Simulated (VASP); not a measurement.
Runs of VASP 6.6.1 on AgS. The structure is that of space group F-43m (No. 216), or close to it. The cells are those of the table. 

| task | cell | smearing | gap on the mesh (eV) | pressure (GPa) | relaxed volume (Å³/atom) |
| --- | --- | --- | --- | --- | --- |
| single point | a = 4.034 Å, angles 60.0°, 2 atoms | fermi-dirac 0.15 eV | none | -0.1 | - |
| relaxation of cell and atoms | relaxed from a = 4.028 Å, angles 60.0°, 2 atoms | gaussian 0.1 eV | none | 0.0 | 23.05 |
| relaxation of cell and atoms | relaxed from a = 4.028 Å, angles 60.0°, 2 atoms | fermi-dirac 0.15 eV | none | 0.0 | (a) |
| single point | a = 4.028 Å, angles 60.0°, 2 atoms | gaussian 0.1 eV | none | -0.1 | - |

Alike in all rows: level PBE; potentials or basis VASP PAW PBE potentials, release 64 (Ag, S); no spin polarisation; k mesh 12 × 12 × 12; cutoff (eV) 500.

**Question.** Estimate the missing entries.

**Answer.** (a) 23.18.

Caveats: an odd number of electrons without spin polarisation forces a metal; a magnetic or distorted state may lie lower.

A k mesh can miss the band edges, and the runs leave out spin-orbit coupling on Ag.

A gap of «none» marks levels without a gap at the run's occupations.

Wall-clock times with 2 atoms in the input: PBE single point (2 runs), 88 to 97 s each; PBE cell relaxation (2 runs), 1.9 to 2.6 min each. They ran on one MPI rank of Intel Xeon 8259CL. Launch command: `mpirun -np 1 vasp_std > vasp.out`. The times give a sense of scale, and aren't a controlled comparison. The hosts were shared with other jobs, which can slow a run.
